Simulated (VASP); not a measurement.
# Al16Ru15 (a cell with a defect) in VASP: settings compared

Al16Ru15 (a cell with a defect) is run at these levels: PBEsol, PBE; tasks: single point, relaxation of the atoms.

Everything below comes from runs of VASP 6.6.1. Logs are shortened: lines on timing, memory, paths and dates and some standing lists are left out, and cuts for length are marked.

## (1) The cell of the first run

The cell holds a defect, 31 atoms: a = 8.495 Å, b = 8.495 Å, c = 8.495 Å, α = 60.00°, β = 60.00°, γ = 60.00°.

## (2) Single point, PBEsol

INCAR

```
SYSTEM = Al16Ru15
PREC = Accurate
ENCUT = 520
EDIFF = 1E-6
ISMEAR = 1
SIGMA = 0.1
LREAL = Auto
LASPH = .TRUE.
NELM = 100
ALGO = Normal
ISIF = 2
LWAVE = .FALSE.
LCHARG = .FALSE.
GGA = PS
NBANDS = 150
```

KPOINTS

```
Automatic mesh
0
G
  2 2 2
  0 0 0
```

POSCAR

```
Al16Ru15
1.0
    0.0000000000      6.0068828200      6.0068828200
    6.0068828200      0.0000000000      6.0068828200
    6.0068828200      6.0068828200      0.0000000000
Al Ru
16 15
Direct
   -0.0014201400      0.0002964700      0.0022476500
    0.2504462200      0.2521708400      0.2466307300
   -0.0013108800      0.0003213000      0.4984148300
    0.2505659200      0.2522042700      0.7502774900
    0.0028948800      0.5001016700     -0.0016968500
    0.2462536800      0.7523358000      0.2505019100
   -0.0012770900      0.5040168700      0.4983685500
    0.2505762100      0.7483995900      0.7502637500
    0.4985017400      0.0046081300     -0.0017912500
    0.7507400100      0.2479573500      0.2504026500
    0.5023266100      0.0002963800      0.4984838800
    0.7467342200      0.2521456700      0.7503701400
    0.4985164800      0.5001808500     -0.0017774100
    0.7507163000      0.7523701000      0.2504684000
    0.4983963000      0.5001688800      0.5027220400
    0.7506109200      0.7523825800      0.7460694200
    0.1246150300      0.1262130800      0.1243435500
    0.3756009300      0.3772119900      0.3733798400
    0.3745532700      0.3762498600      0.8744315000
    0.1246068800      0.6262478000      0.1243248700
    0.3755410700      0.8753174600      0.3733949900
    0.1245251700      0.6262630100      0.6243685800
    0.3754475500      0.8753542400      0.8753037700
    0.6244875500      0.1262592400      0.1244391300
    0.8736220700      0.3771903400      0.3734708300
    0.6246166400      0.1262807200      0.6243061100
    0.8736762800      0.3771781700      0.8752596600
    0.6245820300      0.6262695000      0.1243672700
    0.8745493200      0.8762598300      0.3744115100
    0.6246690400      0.6261944200      0.6243097500
    0.8736825200      0.8752722400      0.8752913800
```

Potentials or basis: VASP PAW PBE potentials, release 64 (Al, Ru_pv).

Run with:

```
> cat potpaw_PBE.64/Al/POTCAR potpaw_PBE.64/Ru_pv/POTCAR > POTCAR
> mpirun -np 1 vasp_std > vasp.out
```

OUTCAR:

```text
SYSTEM = Al16Ru15
   PREC = Accurate
   ENCUT = 520
   EDIFF = 1E-6
   ISMEAR = 1
   LREAL = Auto
   LASPH = .TRUE.
   NELM = 100
   ISIF = 2
   GGA = PS

 ion  position               nearest neighbor table
   1  0.999  0.000  0.002-  29 2.58  17 2.59  20 2.59  24 2.59  23 2.61  31 2.61  27 2.61  14 2.98
                            10 2.98   6 2.98  12 3.03   8 3.03   4 3.03
   2  0.250  0.252  0.247-  19 2.58  24 2.59  17 2.59  20 2.59  25 2.61  21 2.61  18 2.61   5 2.98
                             9 2.98  13 2.98   7 3.02   3 3.03  11 3.03
   3  0.999  0.000  0.498-  29 2.58  22 2.59  17 2.59  26 2.59  21 2.61  25 2.61  31 2.61   6 2.98
                            10 2.98  16 2.98   2 3.03   8 3.03  12 3.03
   4  0.251  0.252  0.750-  19 2.58  26 2.59  22 2.59  17 2.59  23 2.61  27 2.61  18 2.61  15 2.98
                             9 2.98   5 2.98  11 3.03   7 3.03   1 3.03
   5  0.003  0.500  0.998-  19 2.58  20 2.59  17 2.59  22 2.59  25 2.60  31 2.60  27 2.60  28 2.62
                             2 2.98   4 2.98   8 2.98  10 3.03  14 3.03  16 3.03
   6  0.246  0.752  0.251-  29 2.58  22 2.59  17 2.59  20 2.59  18 2.60  21 2.60  23 2.60  28 2.62
                             7 2.98   3 2.98   1 2.98  15 3.03  13 3.03   9 3.03
   7  0.999  0.504  0.498-  29 2.58  20 2.59  22 2.59  30 2.59  25 2.61  18 2.61  27 2.61   6 2.98
                            14 2.98  16 2.98   2 3.02   4 3.03  12 3.03
   8  0.251  0.748  0.750-  19 2.58  20 2.59  22 2.59  30 2.59  23 2.61  21 2.61  31 2.61  15 2.98
                            13 2.98   5 2.98  11 3.03   3 3.03   1 3.03
   9  0.499  0.005  0.998-  19 2.58  24 2.59  17 2.59  26 2.59  31 2.60  21 2.60  23 2.60  28 2.62
[... 31 lines left out ...]
  25  0.874  0.377  0.373-   5 2.60  14 2.60  10 2.60  15 2.60   2 2.61   7 2.61   3 2.61  12 2.61
                            28 2.99  30 3.00  26 3.00  20 3.00  17 3.00
  26  0.625  0.126  0.624-  15 2.59  16 2.59   9 2.59  10 2.59  12 2.59   4 2.59   3 2.59  11 2.59
                            29 3.00  25 3.00  18 3.00  31 3.00  19 3.00  23 3.00
  27  0.874  0.377  0.875-  10 2.60  13 2.60   5 2.60  16 2.60  12 2.61   1 2.61   4 2.61   7 2.61
                            28 2.99  22 3.00  30 3.00  17 3.00  24 3.00
  28  0.625  0.626  0.124-  16 2.62  13 2.62  10 2.62   5 2.62   6 2.62  14 2.62   9 2.62  15 2.62
                            18 2.99  21 2.99  31 2.99  25 2.99  23 2.99  27 2.99
  29  0.875  0.876  0.374-  16 2.58  14 2.58  10 2.58   6 2.58   1 2.58   3 2.58  11 2.58   7 2.58
                            26 3.00  22 3.00  30 3.00  17 3.00  24 3.00  20 3.00
  30  0.625  0.626  0.624-  14 2.59  15 2.59  16 2.59  13 2.59  12 2.59   7 2.59   8 2.59  11 2.59
                            25 3.00  29 3.00  27 3.00  21 3.00  19 3.00  23 3.00
  31  0.874  0.875  0.875-   5 2.60  14 2.60   9 2.60  16 2.60  12 2.61   3 2.61   1 2.61   8 2.61
                            28 2.99  22 3.00  20 3.00  26 3.00  24 3.00

  LATTYP: Found a face centered cubic cell.
 ALAT       =    12.0137656400

  Lattice vectors:

 A1 = (   0.0000000000,   6.0068828200,   6.0068828200)
 A2 = (   6.0068828200,   0.0000000000,   6.0068828200)
 A3 = (   6.0068828200,   6.0068828200,   0.0000000000)

Analysis of symmetry for initial positions (statically):
=====================================================================
 Subroutine PRICEL returns:
 Original cell was already a primitive cell.

 Routine SETGRP: Setting up the symmetry group for a
 face centered cubic supercell.

 Subroutine GETGRP returns: Found  1 space group operations
 (whereof  1 operations were pure point group operations)
 out of a pool of 48 trial point group operations.

The static configuration has the point symmetry C_1 .

Analysis of symmetry for dynamics (positions and initial velocities):
=====================================================================
 Subroutine PRICEL returns:
 Original cell was already a primitive cell.

 Routine SETGRP: Setting up the symmetry group for a
 face centered cubic supercell.

 Subroutine GETGRP returns: Found  1 space group operations
 (whereof  1 operations were pure point group operations)
 out of a pool of 48 trial point group operations.

The dynamic configuration has the point symmetry C_1 .

 Subroutine INISYM returns: Found  1 space group operations
 (whereof  1 operations are pure point group operations),
 and found     1 'primitive' translations

----------------------------------------------------------------------------------------

                                     Primitive cell

  volume of cell :     433.4884

  direct lattice vectors                    reciprocal lattice vectors
     0.000000000  6.006882820  6.006882820    -0.083237848  0.083237848  0.083237848
     6.006882820  0.000000000  6.006882820     0.083237848 -0.083237848  0.083237848
     6.006882820  6.006882820  0.000000000     0.083237848  0.083237848 -0.083237848

  length of vectors
     8.495015152  8.495015152  8.495015152     0.144172182  0.144172182  0.144172182

  position of ions in fractional coordinates (direct lattice)
[... 83 lines left out ...]

  Shift w.r.t. Gamma in fractional coordinates (k-lattice)
     0.000000000  0.000000000  0.000000000

 Subroutine IBZKPT returns following result:
 ===========================================

 Found      8 irreducible k-points:

 Following reciprocal coordinates:
            Coordinates               Weight
  0.000000  0.000000  0.000000      1.000000
  0.500000  0.000000  0.000000      1.000000
  0.000000  0.500000  0.000000      1.000000
  0.000000  0.000000  0.500000      1.000000
  0.500000  0.500000  0.500000      1.000000
  0.500000  0.500000  0.000000      1.000000
  0.000000  0.500000  0.500000      1.000000
  0.500000  0.000000  0.500000      1.000000
   k-points           NKPTS =      8   k-points in BZ     NKDIM =      8   number of bands    NBANDS=    150
   number of dos      NEDOS =    301   number of ions     NIONS =     31
   total plane-waves  NPLWV = 262144
   dimension x,y,z NGX =    64 NGY =   64 NGZ =   64
   dimension x,y,z NGXF=   128 NGYF=  128 NGZF=  128
   ions per type =              16  15
   NGX,Y,Z   is equivalent  to a cutoff of  12.52, 12.52, 12.52 a.u.
   NGXF,Y,Z  is equivalent  to a cutoff of  25.05, 25.05, 25.05 a.u.
 SYSTEM =  Al16Ru15
   PREC   = accura    normal or accurate (medium, high low for compatibility)
   ISTART =      0    job   : 0-new  1-cont  2-samecut
   ICHARG =      2    charge: 1-file 2-atom 10-const
   ISPIN  =      1    spin polarized calculation?
   LNONCOLLINEAR =      F non collinear calculations
   LSORBIT =      F    spin-orbit coupling
   LASPH  =      T    aspherical Exc in radial PAW
   ENCUT  =  520.0 eV  38.22 Ry    6.18 a.u.  15.80 15.80 15.80*2*pi/ulx,y,z
   NELM   =    100;   NELMIN=  2; NELMDL= -5     # of ELM steps
   EDIFF  = 0.1E-05   stopping-criterion for ELM
   LREAL  =      T    real-space projection
   EDIFFG = 0.1E-04   stopping-criterion for IOM
   NSW    =      0    number of steps for IOM
   IBRION =     -1    ionic relax: 0-MD 1-quasi-New 2-CG
   NFREE  =      0    steps in history (QN), initial steepest desc. (CG)
   ISIF   =      2    stress and relaxation
   ISYM   =      2    0-nonsym 1-usesym 2-fastsym
   POTIM  = 0.5000    time-step for ionic-motion
   TEBEG  =    0.0;   TEEND  =   0.0 temperature during run
   PSTRESS=    0.0 pullay stress
   NELECT =     258.0000    total number of electrons
   NUPDOWN=      -1.0000    fix difference up-down
   EMIN   =  10.00;   EMAX   =-10.00  energy-range for DOS
   EFERMI =   0.00;   METHOD = LEGACY
   ISMEAR =     1;   SIGMA  =   0.10  broadening in eV -4-tet -1-fermi 0-gaus
   EFERMI_NEDOS =   21; number of points for ismear=-14 and -15
   IALGO  =     38    algorithm
   IMIX   =      4    mixing-type and parameters
     AMIX     =   0.40;   BMIX     =  1.00
     AMIX_MAG =   1.60;   BMIX_MAG =  1.00
  volume/ion in A,a.u.               =      13.98        94.37
  Fermi-wavevector in a.u.,A,eV,Ry     =   1.377069  2.602282 25.800972  1.896318
  Thomas-Fermi vector in A             =   2.502256
   LORBIT       =      0    0 simple, 1 ext, 2 COOP (PROOUT), +10 PAW based schemes
   GGA     = PS    functional components
   LHFCALC =     F    Hartree Fock is set to
   AEXX    =    0.0000 exact exchange contribution
   IVDW    =     0    specifies the selected vdW correction
   LEPSILON=     F    determine dielectric tensor
   LRPA    =     F    only Hartree local field effects (RPA)
 non-spin polarized calculation
 Methfessel and Paxton  Order N= 1 SIGMA  =   0.10
  energy-cutoff  :      520.00
  volume of cell :      433.49
 maximum number of plane-waves:     11708
 NGX is ok and might be reduce to    64

 number of electron     258.0000067 magnetization

 Free energy of the ion-electron system (eV)
  ---------------------------------------------------
  ext. energy  EPLUGINS =         0.00000000
  ---------------------------------------------------
  free energy    TOTEN  =      -236.69214771 eV

  energy without entropy =     -236.69007641  energy(sigma->0) =     -236.69145728

 E-fermi :   9.8827     XC(G=0): -12.3668

 val. band max:        9.8476104914   @ k =   0.5000   0.5000   0.5000
 cond. band min:       9.9274000420   @ k =   0.0000   0.0000   0.0000
 fundamental gap:      0.0797895505
 Fermi energy:         9.8826943607

 k-point     1 :       0.0000    0.0000    0.0000
  band No.  band energies     occupation
      1     -31.9498      2.00000
      2     -31.9497      2.00000
      3     -31.9497      2.00000
      4     -31.8989      2.00000
      5     -31.8989      2.00000
      6     -31.8989      2.00000
[... 1141 lines left out ...]
    140      11.9997      0.00000
    141      12.1098      0.00000
 [bands above 141 left out]

------------------------ aborting loop because EDIFF is reached ----------------------------------------

  FORCE on cell =-STRESS in cart. coord.  units (eV):
  Direction    XX          YY          ZZ          XY          YZ          ZX
  --------------------------------------------------------------------------------------
  -------------------------------------------------------------------------------------
  Total      -17.0228295    -17.0329385    -17.0234515      0.0020504      0.0049662     -0.0039010
  in kB      -62.9165437    -62.9539065    -62.9188427      0.0075784      0.0183553     -0.0144180
  external PRESSURE =     -62.9297643 kB  Pullay stress =       0.0000000 kB

 VOLUME and BASIS-vectors are now :
 -----------------------------------------------------------------------------
  energy-cutoff  :      520.00
  volume of cell :      433.49
      direct lattice vectors                 reciprocal lattice vectors
     0.000000000  6.006882820  6.006882820    -0.083237848  0.083237848  0.083237848
     6.006882820  0.000000000  6.006882820     0.083237848 -0.083237848  0.083237848
     6.006882820  6.006882820  0.000000000     0.083237848  0.083237848 -0.083237848

 POSITION                                       TOTAL-FORCE (eV/Angst)
 -----------------------------------------------------------------------------------
      0.01528      6.01185      6.00013         0.039876      0.039125     -0.039369
      2.99624      2.98588      3.01916        -0.041644     -0.039977      0.042145
      2.99585      8.99293      6.00094        -0.040491     -0.041484     -0.041446
      6.02179      6.01195      3.02008         0.040521      0.039629      0.039877
      9.00074      6.01408      3.02144        -0.008966      0.007261      0.009188
      6.02393      2.98395      5.99841         0.007741     -0.008856     -0.008912
[... 23 lines left out ...]
      7.51163      7.50247      7.51379         0.002793     -0.001039     -0.001665
     10.51543     10.50588     10.50577         0.001364     -0.000338     -0.120766
 -----------------------------------------------------------------------------------
    total drift:                               -0.018097      0.032694     -0.028648

  FREE ENERGIE OF THE ION-ELECTRON SYSTEM (eV)
  ---------------------------------------------------
  free  energy   TOTEN  =      -236.6921477094 eV

  energy  without entropy=     -236.6900764063  energy(sigma->0) =     -236.69145728
```

Run time: 24 min. Hardware: 1 thread of Intel Xeon Platinum 8259CL at 2.50GHz (Skylake/Cascade Lake), shared host; peak memory 0.75 GiB.

What came out:

| Quantity | Value |
| --- | --- |
| Free energy | -236.6921 eV |
| Pressure | -6.3 GPa |
| Largest force | 0.124 eV/Å |
| Band gap on the k mesh | zero (bands 129 and 130 overlap by 0.53 eV) |

Forces in eV/Å, atoms in the order of the input:
```
Al   0.040  0.039 -0.039
Al  -0.042 -0.040  0.042
Al  -0.040 -0.041 -0.041
Al   0.041  0.040  0.040
Al  -0.009  0.007  0.009
Al   0.008 -0.009 -0.009
Al   0.043 -0.040  0.041
Al  -0.040  0.039 -0.039
Al   0.007 -0.008  0.006
Al  -0.008  0.008 -0.008
Al  -0.041  0.042  0.042
Al   0.039 -0.041 -0.040
Al  -0.010 -0.009 -0.010
Al   0.007  0.009  0.007
Al   0.008  0.011 -0.007
Al  -0.010 -0.006  0.008
Ru   0.000  0.000  0.001
Ru   0.000 -0.002  0.117
Ru  -0.001 -0.001  0.001
Ru   0.000  0.000  0.001
Ru  -0.121  0.001 -0.001
Ru   0.001  0.002  0.000
Ru   0.000  0.123  0.000
Ru  -0.001  0.001  0.003
Ru   0.001 -0.124 -0.001
Ru   0.000  0.000 -0.001
Ru   0.122  0.000  0.001
Ru   0.000  0.000  0.000
Ru   0.000  0.001  0.000
Ru   0.003 -0.001 -0.002
Ru   0.001  0.000 -0.121
```

Levels at points of the mesh, in eV from the Fermi level:
| k point | band 127 | band 128 | band 129 | band 130 | band 131 | band 132 |
| --- | --- | --- | --- | --- | --- | --- |
| (0.00, 0.00, 0.00) | -1.00 | 0.04 | 0.05 | 0.05 | 0.47 | 0.47 |
| (0.50, 0.00, 0.00) | -0.17 | -0.09 | -0.09 | -0.09 | -0.04 | -0.04 |
| (0.00, 0.50, 0.00) | -0.17 | -0.09 | -0.09 | -0.09 | -0.04 | -0.04 |
| (0.00, 0.00, 0.50) | -0.17 | -0.09 | -0.09 | -0.09 | -0.04 | -0.04 |
| (0.50, 0.50, 0.50) | -0.17 | -0.09 | -0.09 | -0.09 | -0.04 | -0.04 |
| (0.50, 0.50, 0.00) | 0.08 | 0.39 | 0.44 | 0.67 | 0.67 | 0.78 |
| (0.00, 0.50, 0.50) | 0.08 | 0.39 | 0.44 | 0.67 | 0.67 | 0.78 |
| (0.50, 0.00, 0.50) | 0.08 | 0.39 | 0.44 | 0.67 | 0.67 | 0.78 |

Caveat: the k points lie up to 0.45 Å⁻¹ apart, too coarse for converged energies and pressures of a metal; the PAW data sets were made with another functional, which shifts forces and pressure a little.

(Continued in part 2 of 3.)

The gap in the log of VASP goes by the Fermi energy; the results here count the filled bands.